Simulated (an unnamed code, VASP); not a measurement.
**Al16Cu: VASP beside the unnamed code**

INCAR

```
PREC     = Accurate       # precision mode
ENCUT    = 520            # plane-wave cutoff, eV
EDIFF    = 1E-6           # SCF threshold, eV
ISMEAR   = 0              # smearing method
SIGMA    = 0.1            # smearing width, eV
LREAL    = Auto         
LASPH    = T              # aspherical terms in the spheres
NELM     = 60             # most SCF steps
ALGO     = Normal         # electronic algorithm
ISIF     = 2              # what is computed and relaxed
LWAVE    = F              # write WAVECAR
LCHARG   = F              # write CHGCAR
LDIPOL   = T            
IDIPOL   = 3            
DIPOL    = 0.5 0.5 0.301
GGA      = PE             # functional
IVDW     = 12             # dispersion correction
NBANDS   = 44             # bands
```

File KPOINTS:

```
regular mesh
0
Gamma
  5 4 1
```

Contents of POSCAR:

```
Al16Cu
1.0
    5.6324246412      0.0000000000      0.0000000000
    0.0000000000      7.9654513166      0.0000000000
    0.0000000000      0.0000000000     21.2293510975
Al Cu
16 1
Direct
    0.2500000000      0.2500000000      0.1884183827
    0.2500000000      0.7500000000      0.1884183827
    0.7500000000      0.2500000000      0.1884183827
    0.7500000000      0.7500000000      0.1884183827
    0.0000000000      0.0000000000      0.2547466541
    0.0000000000      0.5000000000      0.2547466541
    0.5000000000      0.0000000000      0.2547466541
    0.5000000000      0.5000000000      0.2547466541
    0.2500000000      0.2500000000      0.3240951258
    0.2500000000      0.7500000000      0.3240951258
    0.7500000000      0.2500000000      0.3240951258
    0.7500000000      0.7500000000      0.3240951258
    0.0000000000      0.0000000000      0.3876402562
    0.0000000000      0.5000000000      0.3876402562
    0.5000000000      0.0000000000      0.3876402562
    0.5000000000      0.5000000000      0.3876402562
    0.0833333333      0.1250000000      0.4912703667
```

Input for the unnamed code:

```yaml
crystal:
  lattice:
    - [5.6324246412, 0.0, 0.0]
    - [0.0, 7.9654513166, 0.0]
    - [0.0, 0.0, 21.2293510975]
  atoms:
    - { symbol: Al, position: [0.25, 0.25, 0.1884183827] }
    - { symbol: Al, position: [0.25, 0.75, 0.1884183827] }
    - { symbol: Al, position: [0.75, 0.25, 0.1884183827] }
    - { symbol: Al, position: [0.75, 0.75, 0.1884183827] }
    - { symbol: Al, position: [0.0, 0.0, 0.2547466541] }
    - { symbol: Al, position: [0.0, 0.5, 0.2547466541] }
    - { symbol: Al, position: [0.5, 0.0, 0.2547466541] }
    - { symbol: Al, position: [0.5, 0.5, 0.2547466541] }
    - { symbol: Al, position: [0.25, 0.25, 0.3240951258] }
    - { symbol: Al, position: [0.25, 0.75, 0.3240951258] }
    - { symbol: Al, position: [0.75, 0.25, 0.3240951258] }
    - { symbol: Al, position: [0.75, 0.75, 0.3240951258] }
    - { symbol: Al, position: [0.0, 0.0, 0.3876402562] }
    - { symbol: Al, position: [0.0, 0.5, 0.3876402562] }
    - { symbol: Al, position: [0.5, 0.0, 0.3876402562] }
    - { symbol: Al, position: [0.5, 0.5, 0.3876402562] }
    - { symbol: Cu, position: [0.0833333333, 0.125, 0.4912703667] }
basis:
  ecutwfc: 420
kpoints:
  mp_grid: { grid: [5, 4, 1] }
hamiltonian:
  xc: pbe
  dispersion: d3bj
scf:
  occupations: { method: gaussian, width: 0.1 }
output:
  forces: true
  eigenvalues: true
  write_density: true
  write_potential: true
  elf: true
  volumetric_format: npy
efield:
  axis: 3
  dipole_correction: true
  ramp_width: 0.04
```

Alike in both runs: task single point; functional PBE; dispersion D3(BJ); k mesh 5 × 4 × 1; occupations gaussian, width 0.1 eV; no spin polarisation.

|  | VASP | unnamed code |
| --- | --- | --- |
| version | VASP 6.6.1 | unnamed code |
| potentials or method | VASP PAW PBE potentials, release 64 (Al, Cu) | scalar-relativistic, plane waves, PAW |
| plane-wave cutoff (eV) | 520 | 420 |
| valence electrons in the cell | 59 | 67 |

|  | VASP | unnamed code | unnamed code less VASP |
| --- | --- | --- | --- |
| gap on the k mesh at the Fermi level (eV) | none | none | - |
| rms of the force components (eV/Å) | 0.184 | 0.186 | +0.0015 |

Atom by atom the forces differ by 0.002 eV/Å (rms over components). A gap of «none» marks a metal or a gap that the smearing closes. VASP's potentials hold 59 valence electrons a cell and the unnamed code's 67, so a difference there can come from the potentials and not from the codes. The unnamed code's warnings: xc potential rough in thin density.

Run times:

|  | VASP | unnamed code |
| --- | --- | --- |
| wall time | not given | 46 s |
| run on | 1 core | 1 thread |
| processor | Intel Xeon Platinum 8375C (Ice Lake) | Intel Xeon Platinum 8488C (Sapphire Rapids) |
| launch command | `mpirun -np 1 vasp_std > vasp.out` | `dft run input.yaml --threads 1 --pin off --max-ram 3072MiB --backend cpu --events-out ev --progress --plain --runs-dir out` |

Each time is that of a single run on a shared host, so it is rough. A run may also have computed things that aren't shown. The unnamed code was a development build. These times show the scale of the cost.
